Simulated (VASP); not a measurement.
A run of VASP 6.6.1 is set up as follows.

INCAR

```
PREC     = Accurate       # precision mode
ENCUT    = 700            # plane-wave cutoff, eV
EDIFF    = 1E-6           # SCF threshold, eV
ISMEAR   = 0              # smearing method
SIGMA    = 0.05           # smearing width, eV
LREAL    = F              # projectors in reciprocal space
LASPH    = T              # aspherical terms in the spheres
NELM     = 120            # most SCF steps
ALGO     = Normal         # electronic algorithm
ISIF     = 2              # what is computed and relaxed
LWAVE    = F              # write WAVECAR
LCHARG   = F              # write CHGCAR
GGA      = PS             # functional
NBANDS   = 39             # bands
GGA_COMPAT= F
```

File KPOINTS:

```
Automatic mesh
0
Gamma
  12 12 4
```

The input POSCAR:

```
NiO2
1.0
    2.7833395248      0.0000000000      0.0000000000
   -1.3916697624      2.3622338811      0.0000000000
    0.0000000000      0.0000000000     10.8430490062
Ni O
2 4
Direct
    0.0000000000      0.0000000000      0.0000000000
    0.0000000000      0.0000000000      0.5000000000
    0.6666666667      0.3333333333      0.0860929541
    0.6666666667      0.3333333333      0.4139070459
    0.3333333333      0.6666666667      0.9139070459
    0.3333333333      0.6666666667      0.5860929541
```

Potentials or basis: VASP PAW PBE potentials, release 64 (Ni_sv_GW, O).

Run with:

```bash
$ cat potpaw_PBE.64/Ni_sv_GW/POTCAR potpaw_PBE.64/O/POTCAR > POTCAR
$ mpirun -np 1 vasp_std > vasp.out
```

Q: Estimate the band gap on the k mesh.

A: 1.17 eV (least direct gap 1.43 eV).

Q: Predict the largest force.

A: 0.338 eV/Å.

Q: Predict the pressure.

A: 3.8 GPa.

Forces on the atoms (eV/Å):
```
Ni   0.000  0.000  0.000
Ni   0.000  0.000  0.000
O    0.000 -0.132  0.311
O    0.000 -0.132 -0.311
O    0.000  0.132 -0.311
O    0.000  0.132  0.311
```

Caveat: the cell differs from its parent crystal (strain -0.0200 x Voigt [0, 1, 0, 0, 0, 0]); the stress differs along the axes, from 1 to 8 GPa; the PAW data sets were made with another functional, which shifts forces and pressure a little; the run has no spin polarisation. A k mesh can miss the band edges.

The PBEsol single point behind this (6 atoms in its input) took 10 min of wall time on one MPI rank of Intel Xeon Platinum 8488C (Sapphire Rapids). The host was shared, so the time is rough.
